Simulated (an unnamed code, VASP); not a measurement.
## MgB in VASP and in the unnamed code

```
Mg B
1.0
     3.41580    0.00000    0.00000
    -1.70790    2.95817    0.00000
     0.00000    0.00000    5.47028
Mg B
2 2
Direct
  0.33333 0.66667 0.00000
  0.66667 0.33333 0.50000
  0.33333 0.66667 0.38210
  0.66667 0.33333 0.88210
```

Alike in both runs: task relaxation of cell and atoms; functional PBE; k mesh 6 × 6 × 4; occupations gaussian, width 0.1 eV; no spin polarisation.

```csv
,VASP,unnamed code
version,VASP 6.6.1,unnamed code
potentials or method,"VASP PAW PBE potentials, release 64 (Mg, B), cutoff 600 eV","scalar-relativistic, plane waves, PAW"
valence electrons in the cell,10,26
```

|  | VASP | unnamed code | unnamed code less VASP |
| --- | --- | --- | --- |
| gap on the k mesh at the Fermi level, each at its own relaxed structure (eV) | none | none | - |
| relaxed volume (Å³/atom) | 17.62 | 17.54 | -0.083 |
| relaxed cell length with the largest relative difference (Å) | 4.192 | 4.182 | -0.0098 |

A gap of «none» marks a metal or a gap that the smearing closes. VASP's potentials hold 10 valence electrons a cell and the unnamed code's 26, so a difference there can come from the potentials and not from the codes.

Noted on VASP's run: the volume moved by over 15 %.

How long it took:

|  | VASP | unnamed code |
| --- | --- | --- |
| wall time | not given | 26 s |
| run on | 1 core | 1 thread |
| processor | Intel Xeon 8259CL | Arm Neoverse V2 |
| launch command | `mpirun -np 1 vasp_std > vasp.out` | `dft run input.yaml --threads 1 --pin off --max-ram 2560MiB --backend cpu --events-out ev --progress --plain --runs-dir out` |

Each time is that of a single run on a shared host, so it is rough. The unnamed code's time covers its whole relaxation, of 13 steps. The unnamed code was a development build. These times show the scale of the cost.
